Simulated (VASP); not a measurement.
KCd4Si3: single point with PBE

The system is KCd4Si3.

```
K Cd Si
1.0
     4.26144    0.00000    0.00000
    -2.13072    3.69052    0.00000
    -2.13072    1.23017   11.72709
K Cd Si
1 4 3
Cartesian
  0.0000 2.4603 5.8635
  -2.1307 3.6905 3.0421
  2.1307 1.2302 8.6850
  -2.1307 3.6905 10.6395
  2.1307 1.2302 1.0876
  -2.1307 3.6905 8.1269
  2.1307 1.2302 3.6002
  0.0000 0.0000 0.0000
```

- Program: VASP 6.6.1
- Task: single point
- Functional: PBE
- Potentials or basis: VASP PAW PBE potentials, release 64 (K_sv, Cd, Si)
- Cutoff: 500 eV
- k mesh: 5 × 5 × 5
- Occupations: fermi-dirac, width 0.1 eV
- Spin: no spin polarisation
- Dipole correction: no
- Further INCAR settings: ALGO = Normal; EDIFF = 1e-06; NBANDS = 44

| Quantity | Value |
| --- | --- |
| Pressure | 7.4 GPa |
| Largest force | 0.808 eV/Å |
| Band gap on the k mesh | zero (an odd number of electrons rules out a gap without spin polarisation) |

Forces in eV/Å, atoms in the order of the input:
```
K    0.000  0.000  0.000
Cd   0.000  0.000 -0.203
Cd   0.000  0.000  0.203
Cd   0.000  0.000  0.517
Cd   0.000  0.000 -0.517
Si   0.000  0.000 -0.808
Si   0.000  0.000  0.808
Si   0.000  0.000  0.000
```

Stress tensor (GPa, compression positive):
```
7.90 0.00 0.00
0.00 7.90 0.00
0.00 0.00 6.30
```

Levels at points of the mesh, in eV from the Fermi level:
```
           k point  band 30  band 31  band 32  band 33  band 34  band 35  band 36  band 37  band 38  band 39
(0.00, 0.00, 0.00)     0.38     0.38     0.83     0.83     0.99     1.57     1.58     1.58     2.49     2.57
```

Wall time 2.4 min on 1 thread of Intel Xeon 8481C, on a shared host, peak memory 0.36 GiB.

Caveat: the cell stands under pressure.
